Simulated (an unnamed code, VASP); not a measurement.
## Two plane-wave programs on K2S

Contents of POSCAR:

```
K2S
1.0
    0.0000000000      3.7027568516      3.7027568516
    3.7027568516      0.0000000000      3.7027568516
    3.7027568516      3.7027568516      0.0000000000
S K
1 2
Direct
    0.0000000000      0.0000000000      0.0000000000
    0.2500000000      0.2500000000      0.2500000000
    0.7500000000      0.7500000000      0.7500000000
```

INCAR.step1

```
PREC     = Accurate       # precision mode
ENCUT    = 400            # plane-wave cutoff, eV
EDIFF    = 1E-5           # SCF threshold, eV
ISMEAR   = 0              # smearing method
SIGMA    = 0.01           # smearing width, eV
LREAL    = F              # projectors in reciprocal space
LASPH    = T              # aspherical terms in the spheres
NELM     = 120            # most SCF steps
ALGO     = Normal         # electronic algorithm
ISIF     = 2              # what is computed and relaxed
LWAVE    = T              # write WAVECAR
GGA      = PE             # functional
NBANDS   = 19             # bands
GGA_COMPAT= F
```

File INCAR.step2:

```
PREC     = Accurate       # precision mode
ENCUT    = 400            # plane-wave cutoff, eV
EDIFF    = 1E-6           # SCF threshold, eV
ISMEAR   = 0              # smearing method
SIGMA    = 0.01           # smearing width, eV
LREAL    = F              # projectors in reciprocal space
LASPH    = T              # aspherical terms in the spheres
NELM     = 120            # most SCF steps
ALGO     = Normal         # electronic algorithm
ISIF     = 2              # what is computed and relaxed
LWAVE    = F              # write WAVECAR
LCHARG   = T              # write CHGCAR
GGA      = PE             # functional
LHFCALC  = T              # exact exchange
HFSCREEN = 0.2079         # screening, 1/A
PRECFOCK = Normal       
LELF     = T              # ELF
LVHAR    = T            
ISTART   = 1            
NBANDS   = 19             # bands
GGA_COMPAT= F
```

Contents of KPOINTS:

```
regular mesh
0
Gamma
  4 4 4
```

Input for the unnamed code:

```yaml
crystal:
  lattice:
    - [0.0, 3.7027568516, 3.7027568516]
    - [3.7027568516, 0.0, 3.7027568516]
    - [3.7027568516, 3.7027568516, 0.0]
  atoms:
    - { symbol: S, position: [0.0, 0.0, 0.0] }
    - { symbol: K, position: [0.25, 0.25, 0.25] }
    - { symbol: K, position: [0.75, 0.75, 0.75] }
kpoints:
  mp_grid: { grid: [4, 4, 4] }
  band_path:
    path:
      - [0.0, 0.0, 0.0]
      - [0.5, 0.0, 0.5]
      - [0.625, 0.25, 0.625]
      - [0.375, 0.375, 0.75]
      - [0.5, 0.5, 0.5]
      - [0.5, 0.25, 0.75]
    npoints: 1
hamiltonian:
  xc: hse06
scf:
  occupations: { method: fixed }
  n_extra_bands: 4
output:
  forces: true
  stress: true
  eigenvalues: true
```

Alike in both runs: task single point; functional HSE06; k mesh 4 × 4 × 4; no spin polarisation.

|  | VASP | unnamed code |
| --- | --- | --- |
| version | VASP 6.6.1 | unnamed code |
| potentials or method | VASP PAW PBE potentials, release 64 (S, K_sv) | plane waves, PAW |
| plane-wave cutoff (eV) | 400 | 420 |
| occupations | gaussian, width 0.01 eV | fixed |
| valence electrons in the cell | 24 | 24 |

```tsv
	VASP	unnamed code	unnamed code less VASP
gap on the k mesh at the Fermi level (eV)	3.31	3.31	+0.004
pressure (GPa)	0.2	0.1	-0.07
```

The unnamed code's warnings: stress exchange threshold loose, stress scf threshold loose.
